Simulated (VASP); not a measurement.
**In2BiP: single point with PBE**

Crystal: In2BiP.

```
CELL_PARAMETERS angstrom
2.20193 1.28803 7.36602
-2.20193 1.28803 7.36602
0.00000 -2.57606 7.36602
ATOMIC_POSITIONS crystal
P 0.99862 0.99862 0.99972
Bi 0.50108 0.50108 0.50471
In 0.63472 0.63472 0.63285
In 0.11557 0.11557 0.11272
```

This cell differs from its parent crystal: uniaxial x strain -1.3%.

```json
{"Program": "VASP 6.6.1", "Task": "single point", "Functional": "PBE", "Potentials or basis": "VASP PAW PBE potentials, release 64 (P, Bi_d, In_d)", "Cutoff": "520 eV", "k mesh": "6 × 6 × 6", "Occupations": "fermi-dirac, width 0.02 eV", "Spin": "no spin polarisation", "Dipole correction": "no", "Further INCAR settings": "ALGO = Normal; EDIFF = 1e-06; NBANDS = 31"}
```

The pressure is 2.2 GPa and the largest force is 0.128 eV/Å. The band gap on the k mesh is zero (bands 23 and 24 overlap by 0.20 eV).

Forces on the atoms (eV/Å):
```
P    0.000 -0.012 -0.030
Bi   0.000 -0.013  0.092
In   0.000  0.012  0.066
In   0.000  0.014 -0.127
```

Stress tensor (GPa, compression positive):
```
 2.39  0.00  0.00
 0.00  2.02 -0.08
 0.00 -0.08  2.14
```

Levels at points of the mesh, in eV from the Fermi level:
```tsv
k point	band 20	band 21	band 22	band 23	band 24	band 25	band 26	band 27
(0.00, 0.00, 0.00)	-1.86	-1.39	-0.78	0.13	0.23	0.44	2.86	2.93
(0.50, 0.00, 0.00)	-3.29	-2.97	-2.80	-1.43	0.91	1.98	3.04	3.28
(0.50, 0.50, 0.00)	-2.88	-2.80	-1.43	-0.98	0.02	0.82	1.26	3.81
(0.00, 0.00, 0.50)	-3.29	-2.98	-2.73	-1.32	1.03	2.12	3.01	3.24
(0.50, 0.00, 0.50)	-2.96	-2.77	-1.43	-1.09	-0.08	0.82	1.19	3.72
(0.50, 0.50, 0.50)	-1.86	-1.80	-0.32	-0.11	0.00	1.26	3.32	3.38
```

It took 5.7 min on 1 thread of Intel(R) Xeon(R) 6975P-C (Granite Rapids), on a shared host, peak memory 0.61 GiB.

Caveat: the cell differs from its parent crystal (uniaxial x strain -1.3%); spin-orbit coupling is left out, which moves the levels of the heavy elements.
